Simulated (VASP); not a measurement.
A run of VASP 6.6.1:

The input INCAR:

```
PREC     = Accurate       # precision mode
ENCUT    = 600            # plane-wave cutoff, eV
EDIFF    = 1E-7           # SCF threshold, eV
ISMEAR   = 0              # smearing method
SIGMA    = 0.2            # smearing width, eV
LREAL    = False          # projectors in reciprocal space
LASPH    = True           # aspherical terms in the spheres
NELM     = 80             # most SCF steps
ALGO     = Normal         # electronic algorithm
ISIF     = 3              # what is computed and relaxed
LWAVE    = False          # write WAVECAR
LCHARG   = False          # write CHGCAR
GGA      = PE             # functional
IBRION   = 2              # ionic algorithm
NSW      = 80             # ionic steps
EDIFFG   = -0.025         # ionic threshold
```

KPOINTS

```
Automatic mesh
0
Gamma
  6 6 2
```

POSCAR

```
Ta5F2
1.0
    3.2609696451     -0.0416924918     -0.0196262855
   -0.0416924918      3.3409690321      0.0126504469
   -0.0602974758      0.0388657355     10.0280006643
Ta F
5 2
Direct
    0.5064495523      0.5076764846      0.1635403446
    0.5109724803      0.5170316973      0.8358961357
   -0.0089495306      0.0061125116      0.0071835199
   -0.0019097659     -0.0071939696      0.3254438039
    0.0041818577     -0.0166317339      0.6703831125
   -0.0045311670      0.5097661726      0.4968727799
    0.4937865732     -0.0167611626      0.5006803034
```

Potentials or basis: VASP PAW PBE potentials, release 64 (Ta_pv, F).

The run is started by

```sh
$ cat potpaw_PBE.64/Ta_pv/POTCAR potpaw_PBE.64/F/POTCAR > POTCAR
$ mpirun -np 1 vasp_std > vasp.out
```

Hardware: 1 thread of Intel(R) Xeon(R) 6975P-C (Granite Rapids), on a shared host.

Problem. How long does it take, and how much memory?

Solution. Run time: 18 min on 1 thread of Intel(R) Xeon(R) 6975P-C (Granite Rapids), on a shared host, peak memory 0.35 GiB. Counts: scf iterations 127, k points 40, ion steps 12.
